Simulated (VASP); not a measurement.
# HC17 in VASP: single point with LDA

Aim: the single point of HC17 with LDA.

Everything below comes from runs of VASP 6.6.1. Logs are shortened: lines on timing, memory, paths and dates and some standing lists are left out, and cuts for length are marked.

### 1 The cell of the first run

The cell holds a slab with vacuum, 36 atoms: a = 9.864 Å, b = 9.864 Å, c = 12.000 Å, α = 90.00°, β = 90.00°, γ = 120.00°.

### 2 Single point, LDA

Input file INCAR:

```
SYSTEM = HC17
PREC     = Accurate       ! precision mode
ENCUT    = 520            ! plane-wave cutoff, eV
EDIFF    = 1E-6           ! SCF threshold, eV
ISMEAR   = 0              ! smearing method
SIGMA    = 0.02           ! smearing width, eV
LREAL    = Auto         
LASPH    = .TRUE.         ! aspherical terms in the spheres
NELM     = 80             ! most SCF steps
ALGO     = Normal         ! electronic algorithm
ISIF     = 2              ! what is computed and relaxed
LWAVE    = .FALSE.        ! write WAVECAR
LCHARG   = .TRUE.         ! write CHGCAR
LELF     = .TRUE.         ! ELF
LVHAR    = .TRUE.       
NBANDS   = 93             ! bands
```

Input file KPOINTS:

```
Automatic mesh
0
G
  2 2 1
  0 0 0
```

Input file POSCAR:

```
HC17
1.0
    9.8640000000      0.0000000000      0.0000000000
   -4.9320000000      8.5424750000      0.0000000000
    0.0000000000      0.0000000000     12.0000000000
C H
34 2
Direct
   -0.0139977546     -0.0043545928      0.1231899167
    0.1658078619      0.0855386759      0.1231710833
   -0.0087179084      0.2365147103      0.0615982500
    0.1605285772      0.3211386630      0.0616047500
   -0.0077644312      0.4863020378      0.0722539167
    0.1595750791      0.5699719344      0.0722537500
   -0.0087962711      0.7383622428      0.0884469167
    0.1606058005      0.8230621688      0.0884437500
    0.2435192129     -0.0117689545      0.0986410833
    0.4077759742      0.0677674796      0.0842029167
    0.2449548856      0.2420529179      0.0729111667
    0.4105640362      0.3199366694      0.0722105000
    0.2433745236      0.4869757301      0.0672661667
    0.4101044287      0.5684343238      0.0733779167
    0.2422190898      0.7366498585      0.0784280833
    0.4088662312      0.8179512378      0.0778133333
    0.4910487076     -0.0161079781      0.0775169167
    0.6576378287      0.0677006371      0.0723177500
    0.4927196807      0.2350480394      0.0794956667
    0.6586150100      0.3175013096      0.0773794167
    0.4941726256      0.4859685279      0.0723247500
    0.6607616974      0.5687480502      0.0775240000
    0.4931959941      0.7347924343      0.0773810000
    0.6590912640      0.8182338257      0.0794987500
    0.7412476380     -0.0147220800      0.0722049167
    0.9068556025      0.0730037840      0.0728980833
    0.7417061381      0.2342344578      0.0733722500
    0.9084359448      0.3195061150      0.0672615000
    0.7429439038      0.4849891864      0.0778177500
    0.9095905997      0.5703352951      0.0784311667
    0.7440348281      0.7358960957      0.0842115000
    0.9082893304      0.8206147516      0.0986510000
    0.9968188045      1.1031765384      0.2530774167
    1.1549473152      1.1822739897      0.2531181667
    0.9082543527      1.1379004328      0.2798160833
    1.2434724065      1.3055626151      0.2798872500
```

Potentials or basis: VASP PAW LDA potentials, release 64 (C, H).

Launch:

```bash
$ cat potpaw_LDA.64/C/POTCAR potpaw_LDA.64/H/POTCAR > POTCAR
$ mpirun -np 1 vasp_std > vasp.out
```

OUTCAR:

```text
SYSTEM = HC17
   PREC = Accurate
   ENCUT = 520
   EDIFF = 1E-6
   ISMEAR = 0
   LREAL = Auto
   LASPH = .TRUE.
   NELM = 80
   ISIF = 2

 ion  position               nearest neighbor table
   1  0.986  0.996  0.123-  26 1.47  32 1.53   2 1.54  33 1.86
   2  0.166  0.086  0.123-  11 1.47   9 1.53   1 1.54  34 1.86
   3  0.991  0.237  0.062-  26 1.40  28 1.42   4 1.45
   4  0.161  0.321  0.062-  11 1.40  13 1.42   3 1.45
   5  0.992  0.486  0.072-  30 1.43  28 1.43   6 1.43
   6  0.160  0.570  0.072-  15 1.43  13 1.43   5 1.43
   7  0.991  0.738  0.088-  32 1.42  30 1.44   8 1.45
   8  0.161  0.823  0.088-   9 1.42  15 1.44   7 1.45
[... 24 lines left out ...]
  33  0.997  0.103  0.253-  35 1.13  34 1.35   1 1.86
  34  0.155  0.182  0.253-  36 1.13  33 1.35   2 1.86
  35  0.908  0.138  0.280-  33 1.13
  36  0.243  0.306  0.280-  34 1.13

  LATTYP: Found a hexagonal cell.
 ALAT       =     9.8640000000
 C/A-ratio  =     1.2165450122

  Lattice vectors:

 A1 = (   9.8640000000,   0.0000000000,   0.0000000000)
 A2 = (  -4.9320000000,   8.5424750000,   0.0000000000)
 A3 = (   0.0000000000,   0.0000000000,  12.0000000000)

Analysis of symmetry for initial positions (statically):
=====================================================================
 Subroutine PRICEL returns:
 Original cell was already a primitive cell.

 Routine SETGRP: Setting up the symmetry group for a
 hexagonal supercell.

 Subroutine GETGRP returns: Found  1 space group operations
 (whereof  1 operations were pure point group operations)
 out of a pool of 24 trial point group operations.

The static configuration has the point symmetry C_1 .

Analysis of symmetry for dynamics (positions and initial velocities):
=====================================================================
 Subroutine PRICEL returns:
 Original cell was already a primitive cell.

 Routine SETGRP: Setting up the symmetry group for a
 hexagonal supercell.

 Subroutine GETGRP returns: Found  1 space group operations
 (whereof  1 operations were pure point group operations)
 out of a pool of 24 trial point group operations.

The dynamic configuration has the point symmetry C_1 .

 Subroutine INISYM returns: Found  1 space group operations
 (whereof  1 operations are pure point group operations),
 and found     1 'primitive' translations

----------------------------------------------------------------------------------------

                                     Primitive cell

[... 143 lines left out ...]
   ISIF   =      2    stress and relaxation
   ISYM   =      2    0-nonsym 1-usesym 2-fastsym
   POTIM  = 0.5000    time-step for ionic-motion
   TEBEG  =    0.0;   TEEND  =   0.0 temperature during run
   PSTRESS=    0.0 pullay stress
   NELECT =     138.0000    total number of electrons
   NUPDOWN=      -1.0000    fix difference up-down
   EMIN   =  10.00;   EMAX   =-10.00  energy-range for DOS
   EFERMI =   0.00;   METHOD = LEGACY
   ISMEAR =     0;   SIGMA  =   0.02  broadening in eV -4-tet -1-fermi 0-gaus
   EFERMI_NEDOS =   21; number of points for ismear=-14 and -15
   IALGO  =     38    algorithm
   IMIX   =      4    mixing-type and parameters
     AMIX     =   0.40;   BMIX     =  1.00
     AMIX_MAG =   1.60;   BMIX_MAG =  1.00
  volume/ion in A,a.u.               =      28.09       189.54
  Fermi-wavevector in a.u.,A,eV,Ry     =   0.842872  1.592798  9.666041  0.710434
  Thomas-Fermi vector in A             =   1.957649
   LORBIT       =      0    0 simple, 1 ext, 2 COOP (PROOUT), +10 PAW based schemes
   GGA     = CA    functional components
   LHFCALC =     F    Hartree Fock is set to
   AEXX    =    0.0000 exact exchange contribution
   IVDW    =     0    specifies the selected vdW correction
   LEPSILON=     F    determine dielectric tensor
   LRPA    =     F    only Hartree local field effects (RPA)
 non-spin polarized calculation
 Gauss-broadening in eV      SIGMA  =   0.02
  energy-cutoff  :      520.00
  volume of cell :     1011.16
 maximum number of plane-waves:     27273
 NGX is ok and might be reduce to    80

 number of electron     138.0000001 magnetization

 Free energy of the ion-electron system (eV)
  ---------------------------------------------------
  ext. energy  EPLUGINS =         0.00000000
  ---------------------------------------------------
  free energy    TOTEN  =      -342.92922387 eV

  energy without entropy =     -342.92470338  energy(sigma->0) =     -342.92696363

 E-fermi :  -1.8386     XC(G=0):  -4.0324

 val. band max:       -1.8479963642   @ k =   0.5000  -0.0000   0.0000
 cond. band min:      -1.8291666473   @ k =   0.5000  -0.0000   0.0000
 fundamental gap:      0.0188297168
 Fermi energy:        -1.8385815058

 k-point     1 :       0.0000    0.0000    0.0000
  band No.  band energies     occupation
      1     -21.1111      2.00000
      2     -19.9168      2.00000
      3     -19.7126      2.00000
      4     -19.6152      2.00000
      5     -19.5864      2.00000
      6     -19.5772      2.00000
[... 325 lines left out ...]
     80       2.1374      0.00000
     81       2.3783      0.00000
 [bands above 81 left out]

------------------------ aborting loop because EDIFF is reached ----------------------------------------

  FORCE on cell =-STRESS in cart. coord.  units (eV):
  Direction    XX          YY          ZZ          XY          YZ          ZX
  --------------------------------------------------------------------------------------
  -------------------------------------------------------------------------------------
  Total      -21.2674251    -22.9400447     -5.3371806      1.4768595     -9.2511167      5.3369885
  in kB      -33.6982594    -36.3485270     -8.4567688      2.3400856    -14.6584049      8.4564644
  external PRESSURE =     -26.1678517 kB  Pullay stress =       0.0000000 kB

 VOLUME and BASIS-vectors are now :
 -----------------------------------------------------------------------------
  energy-cutoff  :      520.00
  volume of cell :     1011.16
      direct lattice vectors                 reciprocal lattice vectors
     9.864000000  0.000000000  0.000000000     0.101378751  0.058531046  0.000000000
    -4.932000000  8.542475000  0.000000000     0.000000000  0.117062093  0.000000000
     0.000000000  0.000000000 12.000000000     0.000000000  0.000000000  0.083333333

 POSITION                                       TOTAL-FORCE (eV/Angst)
 -----------------------------------------------------------------------------------
      4.81540      8.50528      1.47828        -0.121734     -0.067347      0.897522
      1.21365      0.73071      1.47805         0.119703      0.073087      0.899156
      8.61152      2.02042      0.73918        -0.097567      0.360579     -0.028221
     -0.00040      2.74332      0.73926        -0.259655      0.262624     -0.030624
      7.38897      4.15422      0.86705         0.473081      0.514656     -0.089918
     -1.23705      4.86897      0.86705        -0.686465     -0.151909     -0.089845
[... 28 lines left out ...]
      8.27890      1.17801      3.35779         0.920061     -0.520517     -0.149485
      0.89458      2.61026      3.35865        -0.007828     -1.056653     -0.150652
 -----------------------------------------------------------------------------------
    total drift:                               -0.016171     -0.029463      0.001016

  FREE ENERGIE OF THE ION-ELECTRON SYSTEM (eV)
  ---------------------------------------------------
  free  energy   TOTEN  =      -342.9292238722 eV

  energy  without entropy=     -342.9247033784  energy(sigma->0) =     -342.92696363
```

stdout:

```text
POSCAR found type information on POSCAR C H
 POSCAR found :  2 types and      36 ions
 scaLAPACK will be used
 LDA part: xc-table for (Slater(with rela. corr.)+CA(PZ))
 , standard interpolation
 POSCAR, INCAR and KPOINTS ok, starting setup
 FFT: planning ... GRIDC
 FFT: planning ... GRID_SOFT
 FFT: planning ... GRID
 WAVECAR not read
 entering main loop
```

It took 18 min on 1 thread of Intel Xeon Platinum 8488C (Sapphire Rapids), shared host; peak memory 0.82 GiB.

What came out:

```
Free energy            : -342.9292 eV
Largest force          : 2.083 eV/Å
Band gap on the k mesh : 0.02 eV
```

Forces in eV/Å, atoms in the order of the input:
```
C   -0.122 -0.067  0.898
C    0.120  0.073  0.899
C   -0.098  0.361 -0.028
C   -0.260  0.263 -0.031
C    0.473  0.515 -0.090
C   -0.686 -0.152 -0.090
C    0.233 -0.009  0.317
C   -0.112 -0.216  0.316
C   -0.049  0.527  0.500
C   -0.184  0.012  0.163
C    0.245  0.017  0.171
C   -0.274  0.110 -0.013
C    0.273 -0.016 -0.150
C   -0.146 -0.066 -0.131
C   -0.141  0.451  0.061
C   -0.207  0.191 -0.031
C   -0.072  0.084 -0.049
C   -0.083  0.205 -0.125
C    0.197  0.291  0.073
C   -0.389 -0.023 -0.037
C   -0.141  0.168 -0.126
C   -0.030  0.110 -0.047
C    0.212  0.327 -0.037
C   -0.350 -0.027  0.072
C    0.046  0.299 -0.014
C   -0.141 -0.209  0.167
C    0.136  0.106 -0.128
C   -0.127 -0.245 -0.154
C   -0.065  0.280 -0.031
C   -0.316  0.351  0.060
C    0.076  0.163  0.162
C   -0.433  0.304  0.506
C    1.121 -1.088 -1.378
C    0.381 -1.512 -1.372
H    0.920 -0.521 -0.149
H   -0.008 -1.057 -0.151
```

Caveat: there is no dipole correction, which matters where the two faces differ.
